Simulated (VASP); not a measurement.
# Ta4O (P4/mmm) in VASP: single point with PBEsol+U

Aim: the single point of Ta4O with PBEsol+U.

Program: VASP 6.6.1. These are calculated values, not measurements. Logs are shortened: lines on timing, memory, paths and dates and some standing lists are left out, and cuts for length are marked.

**1. The cell of the first run**

Symmetry: P4/mmm, No. 123, tetragonal system. The conventional cell has a = 3.257 Å, b = 3.257 Å, c = 7.409 Å, α = 90.00°, β = 90.00°, γ = 90.00°. Within 3.8 Å of Ta (site symmetry 4/mmm) lie 14 Ta at 2.81 to 3.70 Å. Within 2.9 Å of Ta (site symmetry 4mm) lie 1 O at 2.10 Å and 4 Ta at 2.81 Å. Ta (site symmetry 4/mmm) has 4 O at 2.30 Å and 12 Ta at 3.12 to 3.26 Å within 3.3 Å. Within 2.8 Å of O (site symmetry 4/mmm) lie 6 Ta at 2.10 to 2.30 Å.

**2. Single point, PBEsol+U**

File INCAR:

```
ALGO = Normal ; EDIFF = 1E-6
ENCUT = 700 ; GGA = PS
GGA_COMPAT = False ; ISIF = 2
ISMEAR = -1 ; LASPH = True
LCHARG = True ; LDAU = True
LDAUJ = 0 0 ; LDAUL = 2 -1
LDAUPRINT = 1 ; LDAUTYPE = 2
LDAUU = 5 0 ; LELF = True
LMAXMIX = 4 ; LREAL = False
LVHAR = True ; LWAVE = False
NBANDS = 37 ; NELM = 200
PREC = Accurate ; SIGMA = 0.05
```

File KPOINTS:

```
k-points
0
Gamma
  8 8 4
```

File POSCAR:

```
Ta4O
1.0
    3.2574970000      0.0000000000      0.0000000000
    0.0000000000      3.2574970000      0.0000000000
    0.0000000000      0.0000000000      7.4093410000
Ta O
4 1
Direct
    0.0000000000      0.0000000000      0.0000000000
    0.5000000000      0.5000000000      0.2168420000
    0.5000000000      0.5000000000      0.7831580000
    0.0000000000      0.0000000000      0.5000000000
    0.5000000000      0.5000000000      0.5000000000
```

Potentials or basis: VASP PAW PBE potentials, release 64 (Ta_sv_GW, O).

On the command line:

```bash
$ cat potpaw_PBE.64/Ta_sv_GW/POTCAR potpaw_PBE.64/O/POTCAR > POTCAR
$ mpirun -np 1 vasp_std > vasp.out
```

OUTCAR:

```text
EDIFF = 1E-6
   ENCUT = 700
   GGA = PS
   ISIF = 2
   ISMEAR = -1
   LASPH = True
   LREAL = False
   NELM = 200
   PREC = Accurate

 ion  position               nearest neighbor table
   1  0.000  0.000  0.000-   2 2.81   3 2.81   2 2.81   3 2.81   2 2.81   3 2.81   2 2.81   3 2.81

   2  0.500  0.500  0.217-   5 2.10   1 2.81   1 2.81   1 2.81   1 2.81   4 3.12   4 3.12   4 3.12
                             4 3.12   3 3.21
   3  0.500  0.500  0.783-   5 2.10   1 2.81   1 2.81   1 2.81   1 2.81   4 3.12   4 3.12   4 3.12
                             4 3.12   2 3.21
   4  0.000  0.000  0.500-   5 2.30   5 2.30   5 2.30   5 2.30   3 3.12   3 3.12   2 3.12   3 3.12
                             2 3.12   2 3.12   3 3.12   2 3.12
   5  0.500  0.500  0.500-   2 2.10   3 2.10   4 2.30   4 2.30   4 2.30   4 2.30

  LATTYP: Found a simple tetragonal cell.
 ALAT       =     3.2574970000
 C/A-ratio  =     2.2745503680

  Lattice vectors:

 A1 = (   3.2574970000,   0.0000000000,   0.0000000000)
 A2 = (   0.0000000000,   3.2574970000,   0.0000000000)
 A3 = (   0.0000000000,   0.0000000000,   7.4093410000)

Analysis of symmetry for initial positions (statically):
=====================================================================
 Subroutine PRICEL returns:
 Original cell was already a primitive cell.

 Routine SETGRP: Setting up the symmetry group for a
 simple tetragonal supercell.

 Subroutine GETGRP returns: Found 16 space group operations
 (whereof 16 operations were pure point group operations)
 out of a pool of 16 trial point group operations.

The static configuration has the point symmetry D_4h.

Analysis of symmetry for dynamics (positions and initial velocities):
=====================================================================
 Subroutine PRICEL returns:
 Original cell was already a primitive cell.

 Routine SETGRP: Setting up the symmetry group for a
 simple tetragonal supercell.

 Subroutine GETGRP returns: Found 16 space group operations
 (whereof 16 operations were pure point group operations)
 out of a pool of 16 trial point group operations.

The dynamic configuration has the point symmetry D_4h.

 Subroutine INISYM returns: Found 16 space group operations
 (whereof 16 operations are pure point group operations),
 and found     1 'primitive' translations

----------------------------------------------------------------------------------------

                                     Primitive cell

  volume of cell :      78.6226

  direct lattice vectors                    reciprocal lattice vectors
     3.257497000  0.000000000  0.000000000     0.306984166  0.000000000  0.000000000
     0.000000000  3.257497000  0.000000000     0.000000000  0.306984166  0.000000000
     0.000000000  0.000000000  7.409341000     0.000000000  0.000000000  0.134964769

  length of vectors
     3.257497000  3.257497000  7.409341000     0.306984166  0.306984166  0.134964769

  position of ions in fractional coordinates (direct lattice)
     0.000000000  0.000000000  0.000000000
     0.500000000  0.500000000  0.216842000
     0.500000000  0.500000000  0.783158000
     0.000000000  0.000000000  0.500000000
     0.500000000  0.500000000  0.500000000

  ion indices of the primitive-cell ions
   primitive index   ion index
                 1           1
                 2           2
                 3           3
                 4           4
                 5           5

[... 28 lines left out ...]
  0.000000  0.000000  0.000000      1.000000
  0.125000  0.000000  0.000000      4.000000
  0.250000  0.000000  0.000000      4.000000
  0.375000  0.000000  0.000000      4.000000
  0.500000  0.000000  0.000000      2.000000
  0.125000  0.125000  0.000000      4.000000
[... 16 lines left out ...]
  0.375000  0.125000  0.250000     16.000000
  0.500000  0.125000  0.250000      8.000000
 [... further k-points ...]
   k-points           NKPTS =     45   k-points in BZ     NKDIM =     45   number of bands    NBANDS=     37
   number of dos      NEDOS =    301   number of ions     NIONS =      5
   total plane-waves  NPLWV =  50176
   dimension x,y,z NGX =    28 NGY =   28 NGZ =   64
   dimension x,y,z NGXF=    56 NGYF=   56 NGZF=  128
   ions per type =               4   1
   NGX,Y,Z   is equivalent  to a cutoff of  14.29, 14.29, 14.36 a.u.
   NGXF,Y,Z  is equivalent  to a cutoff of  28.58, 28.58, 28.72 a.u.
 SYSTEM =  unknown system
   PREC   = accura    normal or accurate (medium, high low for compatibility)
   ISTART =      0    job   : 0-new  1-cont  2-samecut
   ICHARG =      2    charge: 1-file 2-atom 10-const
   ISPIN  =      1    spin polarized calculation?
   LNONCOLLINEAR =      F non collinear calculations
   LSORBIT =      F    spin-orbit coupling
   LASPH  =      T    aspherical Exc in radial PAW
   ENCUT  =  700.0 eV  51.45 Ry    7.17 a.u.   7.03  7.03 15.98*2*pi/ulx,y,z
   NELM   =    200;   NELMIN=  2; NELMDL= -5     # of ELM steps
   EDIFF  = 0.1E-05   stopping-criterion for ELM
   LREAL  =      F    real-space projection
   EDIFFG = 0.1E-04   stopping-criterion for IOM
   NSW    =      0    number of steps for IOM
   IBRION =     -1    ionic relax: 0-MD 1-quasi-New 2-CG
   NFREE  =      0    steps in history (QN), initial steepest desc. (CG)
   ISIF   =      2    stress and relaxation
   ISYM   =      2    0-nonsym 1-usesym 2-fastsym
   POTIM  = 0.5000    time-step for ionic-motion
   TEBEG  =    0.0;   TEEND  =   0.0 temperature during run
   PSTRESS=    0.0 pullay stress
   NELECT =      58.0000    total number of electrons
   NUPDOWN=      -1.0000    fix difference up-down
   EMIN   =  10.00;   EMAX   =-10.00  energy-range for DOS
   EFERMI =   0.00;   METHOD = LEGACY
   ISMEAR =    -1;   SIGMA  =   0.05  broadening in eV -4-tet -1-fermi 0-gaus
   EFERMI_NEDOS =   21; number of points for ismear=-14 and -15
   IALGO  =     38    algorithm
   IMIX   =      4    mixing-type and parameters
     AMIX     =   0.40;   BMIX     =  1.00
     AMIX_MAG =   1.60;   BMIX_MAG =  1.00
  volume/ion in A,a.u.               =      15.72       106.11
  Fermi-wavevector in a.u.,A,eV,Ry     =   1.479227  2.795335 29.771095  2.188114
  Thomas-Fermi vector in A             =   2.593411
   LORBIT       =      0    0 simple, 1 ext, 2 COOP (PROOUT), +10 PAW based schemes
 LDA+U is selected, type is set to LDAUTYPE =  2
   angular momentum for each species LDAUL =     2   -1
   U (eV)           for each species LDAUU =   5.0  0.0
   J (eV)           for each species LDAUJ =   0.0  0.0
   GGA     = PS    functional components
   LHFCALC =     F    Hartree Fock is set to
   AEXX    =    0.0000 exact exchange contribution
   IVDW    =     0    specifies the selected vdW correction
   LEPSILON=     F    determine dielectric tensor
   LRPA    =     F    only Hartree local field effects (RPA)
 non-spin polarized calculation
  energy-cutoff  :      700.00
  volume of cell :       78.62
 maximum number of plane-waves:      3336
   NGX = 15   NGY = 15   NGZ = 31

atom =   1  type =  1  l = 2

 onsite density matrix

spin component  1
[... 116 lines left out ...]
  o =  0.0911  v =  1.0000  0.0000  0.0000  0.0000  0.0000  0.0000  0.0000  0.0000  0.0000  0.0000      0.0000  0.0000  0.0000  0.0000  0.0000  0.0000  0.0000  0.0000  0.0000  0.0000
  o =  0.0911  v =  0.0000  0.0000  0.0000  0.0000  0.0000  1.0000  0.0000  0.0000  0.0000  0.0000      0.0000  0.0000  0.0000  0.0000  0.0000  0.0000  0.0000  0.0000  0.0000  0.0000
  o =  0.1294  v =  0.0000 -0.0000 -1.0000 -0.0000 -0.0000  0.0000  0.0000  0.0000  0.0000  0.0000      0.0000  0.0000  0.0000  0.0000  0.0000  0.0000  0.0000  0.0000  0.0000  0.0000
  o =  0.1294  v =  0.0000  0.0000  0.0000  0.0000  0.0000  0.0000 -0.0000 -1.0000 -0.0000 -0.0000      0.0000  0.0000  0.0000  0.0000  0.0000  0.0000  0.0000  0.0000  0.0000  0.0000
  o =  0.2225  v =  0.0000  0.0000 -0.0000  0.0000  1.0000  0.0000  0.0000  0.0000  0.0000  0.0000      0.0000  0.0000  0.0000  0.0000  0.0000  0.0000  0.0000  0.0000  0.0000  0.0000
  o =  0.2225  v =  0.0000  0.0000  0.0000  0.0000  0.0000  0.0000  0.0000 -0.0000  0.0000  1.0000      0.0000  0.0000  0.0000  0.0000  0.0000  0.0000  0.0000  0.0000  0.0000  0.0000
  o =  0.3217  v =  0.0000  0.2152  0.0000 -0.9766 -0.0000  0.0000  0.0000  0.0000  0.0000  0.0000      0.0000  0.0000  0.0000  0.0000  0.0000  0.0000  0.0000  0.0000  0.0000  0.0000
  o =  0.3217  v =  0.0000  0.0000  0.0000  0.0000  0.0000  0.0000  0.2152  0.0000 -0.9766 -0.0000      0.0000  0.0000  0.0000  0.0000  0.0000  0.0000  0.0000  0.0000  0.0000  0.0000
  o =  0.3217  v =  0.0000  0.0000  0.0000  0.0000  0.0000  0.0000  0.9766 -0.0000  0.2152 -0.0000      0.0000  0.0000  0.0000  0.0000  0.0000  0.0000  0.0000  0.0000  0.0000  0.0000
  o =  0.3217  v =  0.0000  0.9766 -0.0000  0.2152 -0.0000  0.0000  0.0000  0.0000  0.0000  0.0000      0.0000  0.0000  0.0000  0.0000  0.0000  0.0000  0.0000  0.0000  0.0000  0.0000

 number of electron      58.0000007 magnetization

 Free energy of the ion-electron system (eV)
  ---------------------------------------------------
  ext. energy  EPLUGINS =         0.00000000
  ---------------------------------------------------
  free energy    TOTEN  =       -51.23559189 eV

  energy without entropy =      -51.22057017  energy(sigma->0) =      -51.22808103

 E-fermi :  11.5019     XC(G=0): -13.1556

 val. band max:       11.4933220678   @ k =   0.3750   0.0000   0.5000
 cond. band min:      11.5121967982   @ k =   0.0000   0.0000   0.5000
 fundamental gap:      0.0188747304
 Fermi energy:        11.5019180741

 k-point     1 :       0.0000    0.0000    0.0000
  band No.  band energies     occupation
      1     -58.4554      2.00000
      2     -57.3785      2.00000
      3     -57.3658      2.00000
      4     -56.4413      2.00000
      5     -24.9478      2.00000
      6     -24.9478      2.00000
[... 949 lines left out ...]
     36      15.1908      0.00000
     37      15.7685      0.00000

 [... further k-points ...]

------------------------ aborting loop because EDIFF is reached ----------------------------------------

  FORCE on cell =-STRESS in cart. coord.  units (eV):
  Direction    XX          YY          ZZ          XY          YZ          ZX
  --------------------------------------------------------------------------------------
  -------------------------------------------------------------------------------------
  Total        4.0526683      4.0526683      2.7560398      0.0000000     -0.0000000      0.0000000
  in kB       82.5855389     82.5855389     56.1627602      0.0000000     -0.0000000      0.0000000
  external PRESSURE =      73.7779460 kB  Pullay stress =       0.0000000 kB

 VOLUME and BASIS-vectors are now :
 -----------------------------------------------------------------------------
  energy-cutoff  :      700.00
  volume of cell :       78.62
      direct lattice vectors                 reciprocal lattice vectors
     3.257497000  0.000000000  0.000000000     0.306984166  0.000000000  0.000000000
     0.000000000  3.257497000  0.000000000     0.000000000  0.306984166  0.000000000
     0.000000000  0.000000000  7.409341000     0.000000000  0.000000000  0.134964769

 POSITION                                       TOTAL-FORCE (eV/Angst)
 -----------------------------------------------------------------------------------
      0.00000      0.00000      0.00000        -0.000000     -0.000000      0.000000
      1.62875      1.62875      1.60666         0.000000     -0.000000      0.596048
      1.62875      1.62875      5.80268        -0.000000      0.000000     -0.596048
      0.00000      0.00000      3.70467        -0.000000     -0.000000      0.000000
      1.62875      1.62875      3.70467        -0.000000     -0.000000      0.000000
 -----------------------------------------------------------------------------------
    total drift:                                0.000000      0.000000      0.000000

  FREE ENERGIE OF THE ION-ELECTRON SYSTEM (eV)
  ---------------------------------------------------
  free  energy   TOTEN  =       -51.2355918892 eV

  energy  without entropy=      -51.2205701697  energy(sigma->0) =      -51.22808103
```

It took 5.9 min on 1 thread of AMD EPYC 7R43 (Zen 3), shared host; peak memory 0.28 GiB.

What came out:

```
Free energy            : -51.2356 eV
Pressure               : 7.4 GPa
Largest force          : 0.596 eV/Å
Band gap on the k mesh : zero (bands 29 and 30 overlap by 0.82 eV)
```

Forces on the atoms (eV/Å):
```
Ta   0.000  0.000  0.000
Ta   0.000  0.000  0.596
Ta   0.000  0.000 -0.596
Ta   0.000  0.000  0.000
O    0.000  0.000  0.000
```

Levels at points of the mesh, in eV from the Fermi level:
```tsv
k point	band 27	band 28	band 29	band 30	band 31	band 32
(0.00, 0.00, 0.00)	-0.43	-0.41	-0.41	0.93	1.04	1.04
(0.50, 0.00, 0.00)	-0.85	-0.67	0.11	0.95	1.00	1.14
(0.50, 0.50, 0.00)	-1.62	-0.81	-0.81	2.23	2.23	2.38
(0.00, 0.00, 0.50)	-0.52	-0.33	0.01	0.81	0.81	1.23
(0.50, 0.00, 0.50)	-0.98	-0.89	-0.41	1.12	1.34	1.86
(0.50, 0.50, 0.50)	-1.70	-0.33	-0.33	1.69	1.69	2.34
```

Eigenvalues of the final occupation matrices:
| site | spin | trace | eigenvalues |
| --- | --- | --- | --- |
| site 1 d | 1 | 1.16 | 0.13 0.16 0.29 0.29 0.29 |
| site 1 d | 2 | 1.16 | 0.13 0.16 0.29 0.29 0.29 |
| site 2 d | 1 | 1.08 | 0.18 0.19 0.23 0.23 0.24 |
| site 2 d | 2 | 1.08 | 0.18 0.19 0.23 0.23 0.24 |
| site 3 d | 1 | 1.08 | 0.18 0.19 0.23 0.23 0.24 |
| site 3 d | 2 | 1.08 | 0.18 0.19 0.23 0.23 0.24 |
| site 4 d | 1 | 1.09 | 0.09 0.13 0.22 0.32 0.32 |
| site 4 d | 2 | 1.09 | 0.09 0.13 0.22 0.32 0.32 |

Caveat: the cell stands under pressure; the PAW data sets were made with another functional, which shifts forces and pressure a little; spin-orbit coupling is left out, which moves the levels of the heavy elements; U without spin polarisation on a metal has little footing.
